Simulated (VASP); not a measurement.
# WSe2 in VASP: single point with PBEsol

Aim: the single point of WSe2 with PBEsol.

All numbers are computed with VASP 6.6.1; they aren't measurements. Logs are shortened: lines on timing, memory, paths and dates and some standing lists are left out, and cuts for length are marked.

## (1) The cell of the first run

The cell holds a slab with vacuum, 3 atoms: a = 3.235 Å, b = 3.235 Å, c = 26.140 Å, α = 90.00°, β = 90.00°, γ = 120.00°.

## (2) Single point, PBEsol, non-collinear spin, zero start, spin-orbit coupling

Contents of INCAR:

```
SYSTEM = WSe2
  PREC = Accurate
  ENCUT = 400
  EDIFF = 1E-6
  ISMEAR = 0
  SIGMA = 0.04
  LREAL = .FALSE.
  LASPH = .TRUE.
  NELM = 200
  ALGO = Normal
  ISIF = 2
  LWAVE = .FALSE.
  LCHARG = .FALSE.
  MAGMOM = 0 0 0 0 0 0 0 0 0
  LORBIT = 11
  LSORBIT = .TRUE.
  GGA_COMPAT = .FALSE.
  LORBMOM = .TRUE.
  LMAXMIX = 4
  LDIPOL = .TRUE.
  IDIPOL = 3
  DIPOL = 0.5 0.5 0.363
  GGA = PS
  NBANDS = 39
  NELMDL = -8
```

Contents of KPOINTS:

```
Automatic mesh
0
G
  12 12 1
  0 0 0
```

Contents of POSCAR:

```
WSe2
1.0
    3.2353116643      0.0000000000      0.0000000000
   -1.6176558322      2.8018620904      0.0000000000
    0.0000000000      0.0000000000     26.1400000000
Se W
2 1
Direct
    0.6666666667      0.3333333333      0.2987525474
    0.6666666667      0.3333333333      0.4272536872
    0.3333333333      0.6666666667      0.3631128187
```

Potentials or basis: VASP PAW PBE potentials, release 64 (Se, W_sv).

Run with:

```bash
$ cat potpaw_PBE.64/Se/POTCAR potpaw_PBE.64/W_sv/POTCAR > POTCAR
$ mpirun -np 1 vasp_ncl > vasp.out
```

OUTCAR:

```text
SYSTEM = WSe2
   PREC = Accurate
   ENCUT = 400
   EDIFF = 1E-6
   ISMEAR = 0
   LREAL = .FALSE.
   LASPH = .TRUE.
   NELM = 200
   ISIF = 2
   LORBIT = 11
   LSORBIT = .TRUE.
   GGA = PS
   NELMDL = -8

 ion  position               nearest neighbor table
   1  0.667  0.333  0.299-   3 2.51   3 2.51   3 2.51
   2  0.667  0.333  0.427-   3 2.51   3 2.51   3 2.51
   3  0.333  0.667  0.363-   2 2.51   2 2.51   2 2.51   1 2.51   1 2.51   1 2.51

  LATTYP: Found a hexagonal cell.
 ALAT       =     3.2353116643
 C/A-ratio  =     8.0795925439

  Lattice vectors:

 A1 = (   3.2353116643,   0.0000000000,   0.0000000000)
 A2 = (  -1.6176558322,   2.8018620904,   0.0000000000)
 A3 = (   0.0000000000,   0.0000000000,  26.1400000000)

Analysis of symmetry for initial positions (statically):
=====================================================================
 Subroutine PRICEL returns:
 Original cell was already a primitive cell.

 Routine SETGRP: Setting up the symmetry group for a
 hexagonal supercell.

 Subroutine GETGRP returns: Found  6 space group operations
 (whereof  6 operations were pure point group operations)
 out of a pool of 24 trial point group operations.

The static configuration has the point symmetry C_3v.

Analysis of symmetry for dynamics (positions and initial velocities):
=====================================================================
 Subroutine PRICEL returns:
 Original cell was already a primitive cell.

 Routine SETGRP: Setting up the symmetry group for a
 hexagonal supercell.

 Subroutine GETGRP returns: Found  6 space group operations
 (whereof  6 operations were pure point group operations)
 out of a pool of 24 trial point group operations.

The dynamic configuration has the point symmetry C_3v.

Analysis of structural, dynamic, and magnetic symmetry:
=====================================================================
 Subroutine PRICEL returns:
 Original cell was already a primitive cell.

 Routine SETGRP: Setting up the symmetry group for a
 hexagonal supercell.

 Subroutine GETGRP returns: Found  6 space group operations
 (whereof  6 operations were pure point group operations)
 out of a pool of 24 trial point group operations.

The overall configuration has the point symmetry C_3v.

 Subroutine INISYM returns: Found  6 space group operations
[... 1171 lines left out ...]
      1.61766      0.93395      7.80939        -0.000000      0.000000     -0.172853
      1.61766      0.93395     11.16841        -0.000000      0.000000      0.261073
     -0.00000      1.86791      9.49177         0.000000     -0.000000     -0.088220
 -----------------------------------------------------------------------------------
    total drift:                                0.000000     -0.000000      0.000625

  FREE ENERGIE OF THE ION-ELECTRON SYSTEM (eV)
  ---------------------------------------------------
  free  energy   TOTEN  =       -24.0353711087 eV

  energy  without entropy=      -24.0353711087  energy(sigma->0) =      -24.03537111

 vacuum level on the upper side and lower side of the slab         2.808         2.802

 orbital moment (x)

 # of ion     p       d       tot
 ----------------------------------------
  1        -0.000  -0.000  -0.000
  2         0.000   0.000   0.000
  3        -0.000   0.000   0.000
 ----------------------------------------
           -0.000   0.000   0.000

 orbital moment (y)

 # of ion     p       d       tot
 ----------------------------------------
  1         0.000   0.000   0.000
  2        -0.000  -0.000  -0.000
  3        -0.000   0.000   0.000
 ----------------------------------------
           -0.000   0.000   0.000

 orbital moment (z)

 # of ion     p       d       tot
 ----------------------------------------
  1         0.000  -0.000  -0.000
  2         0.000  -0.000  -0.000
  3         0.000   0.000   0.000
 ----------------------------------------
            0.000  -0.000  -0.000

 Spin-Orbit-Coupling matrix elements

 Ion:    1  E_soc:     -0.0427025
 l=   1
     0.0000000    -0.0068916    -0.0076198
    -0.0068916     0.0000000    -0.0068916
    -0.0076198    -0.0068916     0.0000000
 l=   2
     0.0000000     0.0000064     0.0000000     0.0000064     0.0000028
     0.0000064     0.0000000     0.0000046     0.0000144     0.0000064
     0.0000000     0.0000046     0.0000000     0.0000046     0.0000000
     0.0000064     0.0000144     0.0000046     0.0000000     0.0000064
     0.0000028     0.0000064     0.0000000     0.0000064     0.0000000
 l=   3
     0.0000000     0.0000000     0.0000000     0.0000000     0.0000000     0.0000000     0.0000000
     0.0000000     0.0000000     0.0000000     0.0000000     0.0000000     0.0000000     0.0000000
     0.0000000     0.0000000     0.0000000     0.0000000     0.0000000     0.0000000     0.0000000
     0.0000000     0.0000000     0.0000000     0.0000000     0.0000000     0.0000000     0.0000000
[... 29 lines left out ...]
 l=   2
     0.0000000    -0.0054988     0.0000000    -0.0054988    -0.0254386
    -0.0054988     0.0000000    -0.0171195    -0.0049029    -0.0054988
     0.0000000    -0.0171195     0.0000000    -0.0171195     0.0000000
    -0.0054988    -0.0049029    -0.0171195     0.0000000    -0.0054988
    -0.0254386    -0.0054988     0.0000000    -0.0054988     0.0000000
 l=   3
     0.0000000     0.0000000     0.0000000     0.0000000     0.0000000     0.0000000     0.0000000
     0.0000000     0.0000000     0.0000000     0.0000000     0.0000000     0.0000000     0.0000000
     0.0000000     0.0000000     0.0000000     0.0000000     0.0000000     0.0000000     0.0000000
     0.0000000     0.0000000     0.0000000     0.0000000     0.0000000     0.0000000     0.0000000
     0.0000000     0.0000000     0.0000000     0.0000000     0.0000000     0.0000000     0.0000000
     0.0000000     0.0000000     0.0000000     0.0000000     0.0000000     0.0000000     0.0000000
     0.0000000     0.0000000     0.0000000     0.0000000     0.0000000     0.0000000     0.0000000

 total charge

# of ion       s       p       d       tot
------------------------------------------
    1        1.476   2.360   0.074   3.910
    2        1.476   2.363   0.075   3.913
    3        2.317   6.303   3.439  12.058
--------------------------------------------------
tot          5.268  11.026   3.587  19.881

 magnetization (x)

# of ion       s       p       d       tot
------------------------------------------
    1        0.000   0.000   0.000   0.000
    2        0.000   0.000  -0.000  -0.000
    3        0.000  -0.000   0.000   0.000
--------------------------------------------------
tot          0.000  -0.000  -0.000  -0.000

 magnetization (y)

# of ion       s       p       d       tot
------------------------------------------
    1        0.000  -0.000  -0.000  -0.000
    2        0.000  -0.000   0.000  -0.000
    3        0.000   0.000   0.000   0.000
--------------------------------------------------
tot          0.000  -0.000   0.000  -0.000

 magnetization (z)

# of ion       s       p       d       tot
------------------------------------------
    1        0.000   0.000   0.000   0.000
    2        0.000   0.000   0.000   0.000
    3       -0.000   0.000   0.000   0.000
--------------------------------------------------
tot          0.000   0.000   0.000   0.000
```

OSZICAR:

```text
N       E                     dE             d eps       ncg     rms          rms(c)
DAV:   1     0.190863468201E+03    0.19086E+03   -0.11332E+04  2922   0.844E+02
DAV:   2    -0.605092283948E+01   -0.19691E+03   -0.18968E+03  3344   0.228E+02
DAV:   3    -0.245857277510E+02   -0.18535E+02   -0.18373E+02  3196   0.686E+01
[... 19 lines left out ...]
DAV:  23    -0.240353543854E+02   -0.29922E-04   -0.10152E-06  2283   0.291E-03    0.557E-04
DAV:  24    -0.240353628917E+02   -0.85063E-05   -0.18875E-07  2293   0.142E-03    0.989E-04
DAV:  25    -0.240353683846E+02   -0.54929E-05   -0.15155E-07  2157   0.988E-04    0.317E-04
DAV:  26    -0.240353704070E+02   -0.20224E-05   -0.54649E-08  2051   0.574E-04    0.116E-04
DAV:  27    -0.240353711087E+02   -0.70177E-06   -0.17371E-08  1892   0.319E-04
   1 F= -.24035371E+02 E0= -.24035371E+02  d E =-.110636E-22  mag=     0.0000     0.0000     0.0000
```

Wall time 19 min (1 thread of AMD EPYC 7R43 (Zen 3), shared host); peak memory 0.84 GiB.

What came out:

```yaml
Free_energy: -24.0354 eV
Largest_force: 0.261 eV/Å
Net_moment: 0.00 μB per cell
Valence_electrons_inside_the_program's_atomic_spheres: Se 3.91; W 12.06
```

Forces on the atoms (eV/Å):
```
Se   0.000  0.000 -0.173
Se   0.000  0.000  0.261
W    0.000  0.000 -0.088
```

Moments on the atoms (μB; x, y, z):
```
Se  0.00 0.00 0.00
Se  0.00 0.00 0.00
W   0.00 0.00 0.00
```

Caveat: the PAW data sets were made with another functional, which shifts forces and pressure a little.
